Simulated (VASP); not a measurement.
# SrAl2Pt3 (P1) in VASP: single point with revPBE

Aim: the single point of SrAl2Pt3 with revPBE.

Everything below comes from runs of VASP 6.6.1. Logs are shortened: lines on timing, memory, paths and dates and some standing lists are left out, and cuts for length are marked.

## Step 1: The cell of the first run

The typed cell holds 6 atoms: a = 5.662 Å, b = 5.714 Å, c = 3.901 Å, α = 89.43°, β = 88.03°, γ = 118.37°.

## Step 2: Single point, revPBE

File INCAR:

```
  PREC = Accurate
  ENCUT = 500
  EDIFF = 1E-6
  ISMEAR = -1
  SIGMA = 0.1
  LREAL = False
  LASPH = True
  NELM = 120
  ALGO = Normal
  ISIF = 2
  LWAVE = False
  LCHARG = False
  GGA = RE
  NBANDS = 32
  GGA_COMPAT = False
```

File KPOINTS:

```
regular mesh
0
Gamma
  4 4 5
```

File POSCAR:

```
SrAl2Pt3
1.0
    5.6610450000      0.0655170000      0.0969380000
   -2.7737830000      4.9951480000      0.0272290000
    0.0666560000      0.0601040000      3.9003710000
Sr Pt Al
1 3 2
Direct
    0.9554530000      0.9841570000      0.0302140000
    0.4958360000      0.9592910000      0.4800220000
    0.4751800000      0.5165800000      0.4607730000
    0.9524100000      0.4777670000      0.5211430000
    0.6698630000      0.3247160000      0.0166480000
    0.3506470000      0.6535770000      0.9259510000
```

Potentials or basis: VASP PAW PBE potentials, release 64 (Sr_sv, Pt, Al).

The run is started by

```sh
$ cat potpaw_PBE.64/Sr_sv/POTCAR potpaw_PBE.64/Pt/POTCAR potpaw_PBE.64/Al/POTCAR > POTCAR
$ mpirun -np 1 vasp_std > vasp.out
```

OUTCAR:

```text
PREC = Accurate
   ENCUT = 500
   EDIFF = 1E-6
   ISMEAR = -1
   LREAL = False
   LASPH = True
   NELM = 120
   ISIF = 2
   GGA = RE

 ion  position               nearest neighbor table
   1  0.955  0.984  0.030-   2 3.03   5 3.07   6 3.07   3 3.17   5 3.32   2 3.38   6 3.40   4 3.43
                             4 3.44   4 3.45   4 3.52   5 3.56   3 3.56   6 3.57   3 3.62   2 3.64
   2  0.496  0.959  0.480-   6 2.29   3 2.48   5 2.54   6 2.69   5 2.83   4 2.87   4 3.00   1 3.03
                             3 3.24   1 3.38   1 3.64   1 3.74
   3  0.475  0.517  0.461-   6 2.21   6 2.46   2 2.48   5 2.54   4 2.83   4 2.86   5 2.90   1 3.17
                             2 3.24   1 3.56   1 3.62   1 3.71
   4  0.952  0.478  0.521-   5 2.34   5 2.47   6 2.59   3 2.83   3 2.86   2 2.87   6 2.99   2 3.00
                             1 3.43   1 3.44   1 3.45   1 3.52
   5  0.670  0.325  0.017-   4 2.34   4 2.47   2 2.54   3 2.54   2 2.83   3 2.90   1 3.07   6 3.19
                             1 3.32   1 3.56
   6  0.351  0.654  0.926-   3 2.21   2 2.29   3 2.46   4 2.59   2 2.69   4 2.99   1 3.07   5 3.19
                             1 3.40   1 3.57

  LATTYP: Found a triclinic cell.
 ALAT       =     5.8276950454
 B/A-ratio  =     0.9804353223
 C/A-ratio  =     0.6694591074
 COS(alpha) =     0.0099384811
 COS(beta)  =     0.0431434164
 COS(gamma) =     0.5187619274

  Lattice vectors:

 A1 = (   2.8872620000,   5.0606650000,   0.1241670000)
 A2 = (  -2.7737830000,   4.9951480000,   0.0272290000)
 A3 = (   0.0666560000,   0.0601040000,   3.9003710000)

Analysis of symmetry for initial positions (statically):
=====================================================================
 Subroutine PRICEL returns:
 Original cell was already a primitive cell.

 Routine SETGRP: Setting up the symmetry group for a
 triclinic supercell.

 Subroutine GETGRP returns: Found  1 space group operations
 (whereof  1 operations were pure point group operations)
 out of a pool of  2 trial point group operations.

The static configuration has the point symmetry C_1 .

Analysis of symmetry for dynamics (positions and initial velocities):
=====================================================================
 Subroutine PRICEL returns:
 Original cell was already a primitive cell.

 Routine SETGRP: Setting up the symmetry group for a
 triclinic supercell.

 Subroutine GETGRP returns: Found  1 space group operations
 (whereof  1 operations were pure point group operations)
 out of a pool of  2 trial point group operations.

The dynamic configuration has the point symmetry C_1 .

 Subroutine INISYM returns: Found  1 space group operations
 (whereof  1 operations are pure point group operations),
 and found     1 'primitive' translations

----------------------------------------------------------------------------------------

                                     Primitive cell

  volume of cell :     110.9450

  direct lattice vectors                    reciprocal lattice vectors
     5.661045000  0.065517000  0.096938000     0.175594194  0.097531209 -0.004503782
    -2.773783000  4.995148000  0.027229000    -0.002250794  0.198960916 -0.003027486
     0.066656000  0.060104000  3.900371000    -0.004348423 -0.003812967  0.256518937

  length of vectors
     5.662253963  5.713678070  3.901403523     0.200912772  0.198996678  0.256584124

  position of ions in fractional coordinates (direct lattice)
     0.955453000  0.984157000  0.030214000
     0.495836000  0.959291000  0.480022000
     0.475180000  0.516580000  0.460773000
     0.952410000  0.477767000  0.521143000
     0.669863000  0.324716000  0.016648000
     0.350647000  0.653577000  0.925951000

  ion indices of the primitive-cell ions
   primitive index   ion index
                 1           1
                 2           2
                 3           3
                 4           4
                 5           5
                 6           6

----------------------------------------------------------------------------------------

 KPOINTS: regular mesh

Automatic generation of k-mesh.
 Grid dimensions read from file:
 generate k-points for:    4    4    5

 Generating k-lattice:

  Cartesian coordinates                     Fractional coordinates (reciprocal lattice)
     0.043898549  0.024382802 -0.001125946     0.250000000  0.000000000  0.000000000
    -0.000562698  0.049740229 -0.000756871    -0.000000000  0.250000000  0.000000000
    -0.000869685 -0.000762593  0.051303787    -0.000000000 -0.000000000  0.200000000

  Length of vectors
     0.050228193  0.049749170  0.051316825

  Shift w.r.t. Gamma in fractional coordinates (k-lattice)
     0.000000000  0.000000000  0.000000000

 Subroutine IBZKPT returns following result:
 ===========================================

 Found     42 irreducible k-points:

 Following reciprocal coordinates:
            Coordinates               Weight
  0.000000  0.000000  0.000000      1.000000
  0.250000  0.000000  0.000000      2.000000
  0.500000  0.000000  0.000000      1.000000
 -0.000000  0.250000  0.000000      2.000000
  0.250000  0.250000  0.000000      2.000000
  0.500000  0.250000 -0.000000      2.000000
[... 16 lines left out ...]
  0.000000 -0.250000  0.200000      2.000000
  0.250000 -0.250000  0.200000      2.000000
 [... further k-points ...]
   k-points           NKPTS =     42   k-points in BZ     NKDIM =     42   number of bands    NBANDS=     32
   number of dos      NEDOS =    301   number of ions     NIONS =      6
   total plane-waves  NPLWV =  49392
   dimension x,y,z NGX =    42 NGY =   42 NGZ =   28
   dimension x,y,z NGXF=    84 NGYF=   84 NGZF=   56
   ions per type =               1   3   2
   NGX,Y,Z   is equivalent  to a cutoff of  12.33, 12.22, 11.93 a.u.
   NGXF,Y,Z  is equivalent  to a cutoff of  24.66, 24.44, 23.86 a.u.
 SYSTEM =  unknown system
   PREC   = accura    normal or accurate (medium, high low for compatibility)
   ISTART =      0    job   : 0-new  1-cont  2-samecut
   ICHARG =      2    charge: 1-file 2-atom 10-const
   ISPIN  =      1    spin polarized calculation?
   LNONCOLLINEAR =      F non collinear calculations
   LSORBIT =      F    spin-orbit coupling
   LASPH  =      T    aspherical Exc in radial PAW
   ENCUT  =  500.0 eV  36.75 Ry    6.06 a.u.  10.32 10.42  7.11*2*pi/ulx,y,z
   NELM   =    120;   NELMIN=  2; NELMDL= -5     # of ELM steps
   EDIFF  = 0.1E-05   stopping-criterion for ELM
   LREAL  =      F    real-space projection
   EDIFFG = 0.1E-04   stopping-criterion for IOM
   NSW    =      0    number of steps for IOM
   IBRION =     -1    ionic relax: 0-MD 1-quasi-New 2-CG
   NFREE  =      0    steps in history (QN), initial steepest desc. (CG)
   ISIF   =      2    stress and relaxation
   ISYM   =      2    0-nonsym 1-usesym 2-fastsym
   POTIM  = 0.5000    time-step for ionic-motion
   TEBEG  =    0.0;   TEEND  =   0.0 temperature during run
   PSTRESS=    0.0 pullay stress
   NELECT =      46.0000    total number of electrons
   NUPDOWN=      -1.0000    fix difference up-down
   EMIN   =  10.00;   EMAX   =-10.00  energy-range for DOS
   EFERMI =   0.00;   METHOD = LEGACY
   ISMEAR =    -1;   SIGMA  =   0.10  broadening in eV -4-tet -1-fermi 0-gaus
   EFERMI_NEDOS =   21; number of points for ismear=-14 and -15
   IALGO  =     38    algorithm
   IMIX   =      4    mixing-type and parameters
     AMIX     =   0.40;   BMIX     =  1.00
     AMIX_MAG =   1.60;   BMIX_MAG =  1.00
  volume/ion in A,a.u.               =      18.49       124.78
  Fermi-wavevector in a.u.,A,eV,Ry     =   1.220745  2.306873 20.275646  1.490218
  Thomas-Fermi vector in A             =   2.355951
   LORBIT       =      0    0 simple, 1 ext, 2 COOP (PROOUT), +10 PAW based schemes
   GGA     = RE    functional components
   LHFCALC =     F    Hartree Fock is set to
   AEXX    =    0.0000 exact exchange contribution
   IVDW    =     0    specifies the selected vdW correction
   LEPSILON=     F    determine dielectric tensor
   LRPA    =     F    only Hartree local field effects (RPA)
 non-spin polarized calculation
  energy-cutoff  :      500.00
  volume of cell :      110.94
 maximum number of plane-waves:      2831
 NGX is ok and might be reduce to    42
   NGX = 21   NGY = 21   NGZ = 15

 number of electron      46.0000002 magnetization

 Free energy of the ion-electron system (eV)
  ---------------------------------------------------
  ext. energy  EPLUGINS =         0.00000000
  ---------------------------------------------------
  free energy    TOTEN  =       -29.42568814 eV

  energy without entropy =      -29.36849707  energy(sigma->0) =      -29.39709261

 E-fermi :   7.8957     XC(G=0): -11.0470

 val. band max:        7.8332572630   @ k =   0.0000  -0.0000   0.2000
 cond. band min:       7.8959794657   @ k =  -0.0000   0.5000   0.2000
 fundamental gap:      0.0627222026
 Fermi energy:         7.8957078779

 k-point     1 :       0.0000    0.0000    0.0000
  band No.  band energies     occupation
      1     -27.2618      2.00000
      2      -9.4193      2.00000
      3      -9.3745      2.00000
      4      -9.2309      2.00000
      5      -2.0977      2.00000
      6       1.5176      2.00000
[... 24 lines left out ...]
     31      13.7800      0.00000
     32      14.0776      0.00000

 k-point     2 :       0.2500    0.0000    0.0000
  band No.  band energies     occupation
      1     -27.2616      2.00000
      2      -9.4386      2.00000
      3      -9.3805      2.00000
      4      -9.2320      2.00000
      5      -1.7031      2.00000
      6       1.0516      2.00000
[... 24 lines left out ...]
     31      13.4509      0.00000
     32      13.7125      0.00000
[... 733 lines left out ...]
     31      13.3536      0.00000
     32      14.2881      0.00000

 k-point    24 :       0.2500   -0.2500    0.2000
  band No.  band energies     occupation
      1     -27.2559      2.00000
      2      -9.4206      2.00000
      3      -9.3745      2.00000
      4      -9.3288      2.00000
      5      -1.2556      2.00000
      6       0.9309      2.00000
[... 24 lines left out ...]
     31      13.4400      0.00000
     32      14.1116      0.00000

 [... further k-points ...]

------------------------ aborting loop because EDIFF is reached ----------------------------------------

  FORCE on cell =-STRESS in cart. coord.  units (eV):
  Direction    XX          YY          ZZ          XY          YZ          ZX
  --------------------------------------------------------------------------------------
  -------------------------------------------------------------------------------------
  Total        7.1631852      9.2138757     11.8751285     -3.3518971     -1.7786784     -4.0430689
  in kB      103.4449080    133.0593166    171.4909693    -48.4053787    -25.6862296    -58.3867210
  external PRESSURE =     135.9983979 kB  Pullay stress =       0.0000000 kB

 VOLUME and BASIS-vectors are now :
 -----------------------------------------------------------------------------
  energy-cutoff  :      500.00
  volume of cell :      110.94
      direct lattice vectors                 reciprocal lattice vectors
     5.661045000  0.065517000  0.096938000     0.175594194  0.097531209 -0.004503782
    -2.773783000  4.995148000  0.027229000    -0.002250794  0.198960916 -0.003027486
     0.066656000  0.060104000  3.900371000    -0.004348423 -0.003812967  0.256518937

 POSITION                                       TOTAL-FORCE (eV/Angst)
 -----------------------------------------------------------------------------------
      2.68104      4.98042      0.23726         1.767349      0.291353     -0.275703
      0.17808      4.85314      1.94645        -2.433951      4.180114     -1.015986
      1.28785      2.63922      1.85731         3.273838     -4.461479     -1.871803
      4.10115      2.48024      2.13798         1.188763      0.740134     -0.710232
      2.89254      1.66689      0.13871        -1.334470     -0.328749     -0.466963
      0.23387      3.34334      3.66334        -2.461529     -0.421374      4.340688
 -----------------------------------------------------------------------------------
    total drift:                               -0.000040     -0.000033      0.000365

  FREE ENERGIE OF THE ION-ELECTRON SYSTEM (eV)
  ---------------------------------------------------
  free  energy   TOTEN  =       -29.4256881410 eV

  energy  without entropy=      -29.3684970719  energy(sigma->0) =      -29.39709261
```

It took 3.6 min on 1 thread of Intel Xeon (Emerald Rapids), shared host; peak memory 0.3 GiB.

Results:

| Item | Value |
| --- | --- |
| Free energy | -29.4257 eV |
| Pressure | 13.6 GPa |
| Largest force | 5.842 eV/Å |
| Band gap on the k mesh | zero (bands 23 and 24 overlap by 1.84 eV) |

Forces in eV/Å, atoms in the order of the input:
```
Sr   1.767  0.291 -0.276
Pt  -2.434  4.180 -1.016
Pt   3.274 -4.461 -1.872
Pt   1.189  0.740 -0.710
Al  -1.334 -0.329 -0.467
Al  -2.462 -0.421  4.341
```

Levels at points of the mesh, in eV from the Fermi level:
```csv
k point,band 20,band 21,band 22,band 23,band 24,band 25,band 26,band 27
"(0.00, 0.00, 0.00)",-2.09,-0.65,-0.37,0.07,0.35,1.24,1.53,2.75
"(0.50, 0.00, 0.00)",-2.28,-1.79,-1.48,0.62,1.91,1.95,2.35,3.72
"(0.00, 0.50, 0.00)",-2.50,-2.29,-1.21,0.67,1.51,1.96,2.46,3.56
"(0.50, 0.50, 0.00)",-2.49,-2.35,-1.27,0.32,1.72,2.02,2.38,4.03
```

Caveat: the stress differs along the axes, from 10 to 17 GPa; the PAW data sets were made with another functional, which shifts forces and pressure a little; spin-orbit coupling is left out, which moves the levels of the heavy elements.

The gap in the log of VASP goes by the Fermi energy; the results here count the filled bands.